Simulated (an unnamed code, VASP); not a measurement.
## Two plane-wave programs on LiH

```
CELL_PARAMETERS angstrom
0.00000 2.14512 2.14512
2.14512 0.00000 2.14512
2.14512 2.14512 0.00000
ATOMIC_POSITIONS crystal
Li 0.00000 0.00000 0.00000
H 0.25000 0.25000 0.25000
```

Alike in both runs: task single point; functional PBE-based screened hybrid with a share of 0.3 of exact exchange and HFSCREEN = 0.5; k mesh 4 × 4 × 4; no spin polarisation.

```csv
,VASP,unnamed code
version,VASP 6.6.1,unnamed code
potentials or method,"VASP PAW PBE potentials, release 64 (Li_sv, H)",plane waves
plane-wave cutoff (eV),650,420
occupations,"gaussian, width 0.01 eV",fixed
valence electrons in the cell,4,4
```

VASP gave:

| Property | Result |
| --- | --- |
| gap on the k mesh at the Fermi level (eV) | 4.80 |
| pressure (GPa) | -0.6 |

**Question.** Which values does the unnamed code return?

**Answer.** gap on the k mesh at the Fermi level (eV): 4.80; pressure (GPa): -0.4.

VASP's potentials were made for PBE, not for PBE-based screened hybrid. The unnamed code's warnings: stress exchange threshold loose, stress scf threshold loose.

The k mesh is coarse, so the values compare programs but aren't converged.

Cost of the runs:

- unnamed code: 2.2 s of wall time on 4 threads of an Arm Neoverse N1, started by `dft run input.yaml --threads 4 --pin off --max-ram 3686MiB --backend cpu --events-out ev --progress --plain --runs-dir out`.

Each run was timed once on a shared host, so it is rough. A time includes anything else that the run computed. The unnamed code was a development build. These times show the scale of the cost.
